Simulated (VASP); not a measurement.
# Ti2Co (Fd-3m) in VASP: notebook

Runs on Ti2Co. Level: PBEsol. Tasks: single point.

All numbers are computed with VASP 6.6.1; they aren't measurements. Logs are shortened: lines on timing, memory, paths and dates and some standing lists are left out, and cuts for length are marked.

### 1 The cell of the first run

Symmetry: Fd-3m, No. 227, cubic system. The conventional cell has a = 6.819 Å, b = 6.819 Å, c = 6.819 Å, α = 90.00°, β = 90.00°, γ = 90.00°. Within 3.2 Å of Ti (site symmetry -3m) lie 6 Ti at 2.41 Å and 6 Co at 2.83 Å. Within 3.7 Å of Co (site symmetry -43m) lie 12 Ti at 2.83 Å and 4 Co at 2.95 Å.

### 2 Single point, PBEsol, collinear spin, ferromagnetic start

INCAR reads:

```
SYSTEM = Ti2Co
PREC     = Accurate       ! precision mode
ENCUT    = 520            ! plane-wave cutoff, eV
EDIFF    = 1E-6           ! SCF threshold, eV
ISMEAR   = 0              ! smearing method
SIGMA    = 0.1            ! smearing width, eV
LREAL    = .FALSE.        ! projectors in reciprocal space
LASPH    = .TRUE.         ! aspherical terms in the spheres
NELM     = 150            ! most SCF steps
ALGO     = Fast           ! electronic algorithm
ISIF     = 2              ! what is computed and relaxed
LWAVE    = .FALSE.        ! write WAVECAR
LCHARG   = .FALSE.        ! write CHGCAR
ISPIN    = 2              ! spin polarisation
MAGMOM   = 0 0 0 0 3 3    ! initial moments
LORBIT   = 11             ! projections on sites
LMAXMIX  = 4              ! l up to which the mixer works
GGA      = PS             ! functional
NBANDS   = 46             ! bands
```

KPOINTS reads:

```
regular mesh
0
G
  10 10 10
  0 0 0
```

POSCAR reads:

```
Ti2Co
1.0
    0.0000000000      3.4092813939      3.4092813939
    3.4092813939      0.0000000000      3.4092813939
    3.4092813939      3.4092813939      0.0000000000
Ti Co
4 2
Direct
    0.1250000000      0.1250000000      0.1250000000
    0.6250000000      0.1250000000      0.1250000000
    0.1250000000      0.1250000000      0.6250000000
    0.1250000000      0.6250000000      0.1250000000
    0.5000000000      0.5000000000      0.5000000000
    0.7500000000      0.7500000000      0.7500000000
```

Potentials or basis: VASP PAW PBE potentials, release 64 (Ti_sv, Co).

Started as:

```
cat potpaw_PBE.64/Ti_sv/POTCAR potpaw_PBE.64/Co/POTCAR > POTCAR
mpirun -np 1 vasp_std > vasp.out
```

OUTCAR:

```text
SYSTEM = Ti2Co
   PREC = Accurate
   ENCUT = 520
   EDIFF = 1E-6
   ISMEAR = 0
   LREAL = .FALSE.
   LASPH = .TRUE.
   NELM = 150
   ISIF = 2
   ISPIN = 2
   LORBIT = 11
   GGA = PS

 ion  position               nearest neighbor table
   1  0.125  0.125  0.125-   2 2.41   3 2.41   4 2.41   3 2.41   4 2.41   2 2.41   6 2.83   5 2.83
                             6 2.83   5 2.83   6 2.83   5 2.83
   2  0.625  0.125  0.125-   1 2.41   3 2.41   4 2.41   1 2.41   3 2.41   4 2.41   5 2.83   6 2.83
                             5 2.83   5 2.83   6 2.83   6 2.83
   3  0.125  0.125  0.625-   1 2.41   1 2.41   2 2.41   4 2.41   4 2.41   2 2.41   6 2.83   5 2.83
                             6 2.83   5 2.83   6 2.83   5 2.83
   4  0.125  0.625  0.125-   1 2.41   3 2.41   1 2.41   2 2.41   3 2.41   2 2.41   5 2.83   6 2.83
                             5 2.83   6 2.83   6 2.83   5 2.83
   5  0.500  0.500  0.500-   1 2.83   3 2.83   4 2.83   1 2.83   2 2.83   3 2.83   1 2.83   2 2.83
                             4 2.83   2 2.83   3 2.83   4 2.83   6 2.95   6 2.95   6 2.95   6 2.95
   6  0.750  0.750  0.750-   2 2.83   3 2.83   4 2.83   1 2.83   2 2.83   4 2.83   1 2.83   2 2.83
                             3 2.83   1 2.83   3 2.83   4 2.83   5 2.95   5 2.95   5 2.95   5 2.95

  LATTYP: Found a face centered cubic cell.
 ALAT       =     6.8185627878

  Lattice vectors:

 A1 = (   0.0000000000,   3.4092813939,   3.4092813939)
 A2 = (   3.4092813939,   0.0000000000,   3.4092813939)
 A3 = (   3.4092813939,   3.4092813939,   0.0000000000)

Analysis of symmetry for initial positions (statically):
=====================================================================
 Subroutine PRICEL returns:
 Original cell was already a primitive cell.

 Routine SETGRP: Setting up the symmetry group for a
 face centered cubic supercell.

 Subroutine GETGRP returns: Found 48 space group operations
 (whereof 24 operations were pure point group operations)
 out of a pool of 48 trial point group operations.

The static configuration has the point symmetry T_d .
 The point group associated with its full space group is O_h .

Analysis of symmetry for dynamics (positions and initial velocities):
=====================================================================
 Subroutine PRICEL returns:
 Original cell was already a primitive cell.

 Routine SETGRP: Setting up the symmetry group for a
 face centered cubic supercell.

 Subroutine GETGRP returns: Found 48 space group operations
 (whereof 24 operations were pure point group operations)
 out of a pool of 48 trial point group operations.

The dynamic configuration has the point symmetry T_d .
 The point group associated with its full space group is O_h .

Analysis of structural, dynamic, and magnetic symmetry:
=====================================================================
[... 162 lines left out ...]
  ext. energy  EPLUGINS =         0.00000000
  ---------------------------------------------------
  free energy    TOTEN  =       -46.09342066 eV

  energy without entropy =      -46.04504703  energy(sigma->0) =      -46.06923385

 E-fermi :   9.5667     XC(G=0): -12.7956

 val. band max:        9.5645762791   @ k =  -0.4000   0.1000   0.0000
 cond. band min:       9.5697737542   @ k =   0.4000   0.1000   0.0000
 fundamental gap:      0.0051974751
 Fermi energy:         9.5667485237

 spin component 1

 k-point     1 :       0.0000    0.0000    0.0000
  band No.  band energies     occupation
      1     -46.5327      1.00000
      2     -45.9005      1.00000
      3     -45.9005      1.00000
      4     -45.9005      1.00000
      5     -24.5433      1.00000
      6     -23.2258      1.00000
[... 1141 lines left out ...]
     44      12.8823      0.00000
     45      13.6105      0.00000

 [... further k-points ...]

 spin component 2

 k-point     1 :       0.0000    0.0000    0.0000
  band No.  band energies     occupation
      1     -46.4964      1.00000
      2     -45.8662      1.00000
      3     -45.8662      1.00000
      4     -45.8662      1.00000
      5     -24.4739      1.00000
      6     -23.1929      1.00000
[... 1141 lines left out ...]
     44      12.9867      0.00000
     45      13.6018      0.00000

 [... further k-points ...]

 [bands above 45 left out]

------------------------ aborting loop because EDIFF is reached ----------------------------------------

  FORCE on cell =-STRESS in cart. coord.  units (eV):
  Direction    XX          YY          ZZ          XY          YZ          ZX
  --------------------------------------------------------------------------------------
  -------------------------------------------------------------------------------------
  Total        4.5825225      4.5825225      4.5825225     -0.0000000      0.0000000     -0.0000000
  in kB       92.6395949     92.6395949     92.6395949     -0.0000000      0.0000000     -0.0000000
  external PRESSURE =      92.6395949 kB  Pullay stress =       0.0000000 kB

 VOLUME and BASIS-vectors are now :
 -----------------------------------------------------------------------------
  energy-cutoff  :      520.00
  volume of cell :       79.25
      direct lattice vectors                 reciprocal lattice vectors
     0.000000000  3.409281394  3.409281394    -0.146658472  0.146658472  0.146658472
     3.409281394  0.000000000  3.409281394     0.146658472 -0.146658472  0.146658472
     3.409281394  3.409281394  0.000000000     0.146658472  0.146658472 -0.146658472

 POSITION                                       TOTAL-FORCE (eV/Angst)
 -----------------------------------------------------------------------------------
      0.85232      0.85232      0.85232        -0.000000      0.000000      0.000000
      0.85232      2.55696      2.55696        -0.000000      0.000000      0.000000
      2.55696      2.55696      0.85232        -0.000000      0.000000      0.000000
      2.55696      0.85232      2.55696        -0.000000      0.000000      0.000000
      3.40928      3.40928      3.40928        -0.000000     -0.000000     -0.000000
      5.11392      5.11392      5.11392         0.000000      0.000000      0.000000
 -----------------------------------------------------------------------------------
    total drift:                                0.000000      0.000000      0.000000

  FREE ENERGIE OF THE ION-ELECTRON SYSTEM (eV)
  ---------------------------------------------------
  free  energy   TOTEN  =       -46.0934206637 eV

  energy  without entropy=      -46.0450470337  energy(sigma->0) =      -46.06923385

 total charge

# of ion       s       p       d       tot
------------------------------------------
    1        2.299   6.144   2.278  10.721
    2        2.299   6.144   2.278  10.721
    3        2.299   6.144   2.278  10.721
    4        2.299   6.144   2.278  10.721
    5        0.440   0.434   7.188   8.063
    6        0.440   0.434   7.188   8.063
--------------------------------------------------
tot         10.075  25.445  23.490  59.011

 magnetization (x)

# of ion       s       p       d       tot
------------------------------------------
    1       -0.000  -0.006   0.043   0.037
    2       -0.000  -0.006   0.043   0.037
    3       -0.000  -0.006   0.043   0.037
    4       -0.000  -0.006   0.043   0.037
    5        0.004  -0.006   0.670   0.668
    6        0.004  -0.006   0.670   0.668
--------------------------------------------------
tot          0.007  -0.037   1.514   1.485
```

stdout:

```text
POSCAR found type information on POSCAR TiCo
 POSCAR found :  2 types and       6 ions
 scaLAPACK will be used
 -----------------------------------------------------------------------------
|                                                                             |
|                                                                             |
[... 25 lines left out ...]
WARNING in EDDRMM: call to ZHEGV failed, returncode =   8  4     17
WARNING in EDDRMM: call to ZHEGV failed, returncode =   6  3     42
WARNING in EDDRMM: call to ZHEGV failed, returncode =   6  3      8
WARNING in EDDRMM: call to ZHEGV failed, returncode =   6  3     21
WARNING in EDDRMM: call to ZHEGV failed, returncode =   8  4      9
WARNING in EDDRMM: call to ZHEGV failed, returncode =   8  4     34
WARNING in EDDRMM: call to ZHEGV failed, returncode =   6  3     35
WARNING in EDDRMM: call to ZHEGV failed, returncode =   8  4     19
```

Run time: 11 min. Hardware: 1 thread of Intel Xeon 6975P-C (Granite Rapids), shared host; peak memory 0.41 GiB.

What came out:

* Free energy: -46.0934 eV
* Pressure: 9.3 GPa
* Net moment: 1.39 μB per cell
* Site moments: Ti +0.04; Co +0.67 μB
* Valence electrons inside the program's atomic spheres: Ti 10.72; Co 8.06

Levels at points of the mesh, in eV from the Fermi level:
Spin up:
```csv
k point,band 32,band 33,band 34,band 35,band 36,band 37
"(0.00, 0.00, 0.00)",-0.18,-0.18,-0.18,-0.11,-0.11,3.85
"(0.50, 0.00, 0.00)",-0.56,-0.13,-0.13,0.86,0.86,0.99
"(0.50, 0.50, 0.00)",-0.63,0.25,0.25,0.45,0.45,1.50
```
Spin down:
```
           k point  band 28  band 29  band 30  band 31  band 32  band 33  band 34  band 35  band 36  band 37
(0.00, 0.00, 0.00)    -0.87    -0.77    -0.77    -0.77     0.21     0.21     0.24     0.24     0.24     3.83
(0.50, 0.00, 0.00)    -0.52    -0.42    -0.38    -0.38    -0.11    -0.11    -0.11     1.05     1.20     1.20
(0.50, 0.50, 0.00)    -1.07    -0.65    -0.65    -0.09    -0.09     0.40     0.40     0.87     0.87     1.58
```

Caveat: the cell stands under pressure; the PAW data sets were made with another functional, which shifts forces and pressure a little.

(Part 1 of 3 ends here.)
